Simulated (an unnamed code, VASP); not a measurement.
Nb3C: VASP beside the unnamed code

```
CELL_PARAMETERS angstrom
0.00000 4.76431 4.76431
4.76431 0.00000 4.76431
4.76431 4.76431 0.00000
ATOMIC_POSITIONS crystal
Nb 0.13511 0.59468 0.13511
Nb 0.13511 0.13511 0.13511
Nb 0.59468 0.13511 0.13511
Nb 0.13511 0.13511 0.59468
Nb 0.00000 0.00000 0.00000
Nb 0.50000 0.50000 0.50000
C 0.75000 0.75000 0.75000
C 0.25000 0.25000 0.25000
```

Alike in both runs: task single point; functional PBE; k mesh 4 × 4 × 4; occupations gaussian, width 0.1 eV; collinear spin.

|  | VASP | unnamed code |
| --- | --- | --- |
| version | VASP 6.6.1 | unnamed code |
| potentials or method | VASP PAW PBE potentials, release 64 (Nb_sv, C) | scalar-relativistic, plane waves, PAW |
| plane-wave cutoff (eV) | 520 | 420 |
| valence electrons in the cell | 86 | 86 |

The unnamed code gave:

```
gap on the k mesh at the Fermi level (eV)                     : none
pressure (GPa)                                                : 1.6
rms of the force components (eV/Å)                            : 0.001
net moment per atom (μB)                                      : 0.14
size of the moment on the site where the two differ most (μB) : 2.67
```

Q: Estimate VASP's values.

A: gap on the k mesh at the Fermi level (eV): none; pressure (GPa): 0.4; rms of the force components (eV/Å): 0.010; net moment per atom (μB): 0.12; size of the moment on the site where the two differ most (μB): 0.10.

Site moments also hang on the region over which each program counts them. Atom by atom the forces differ by 0.011 eV/Å (rms over components). A gap of «none» marks a metal or a gap that the smearing closes.

Run times:

- unnamed code: 45 s of wall time on 1 thread of an Arm Neoverse V1, started by `dft run input.yaml --threads 1 --pin off --max-ram 2560MiB --backend cpu --events-out ev --progress --plain --runs-dir out`.

Each time is that of a single run on a shared host, so it is rough. A run may also have computed things that aren't shown. The unnamed code was a development build. These times show the scale of the cost.
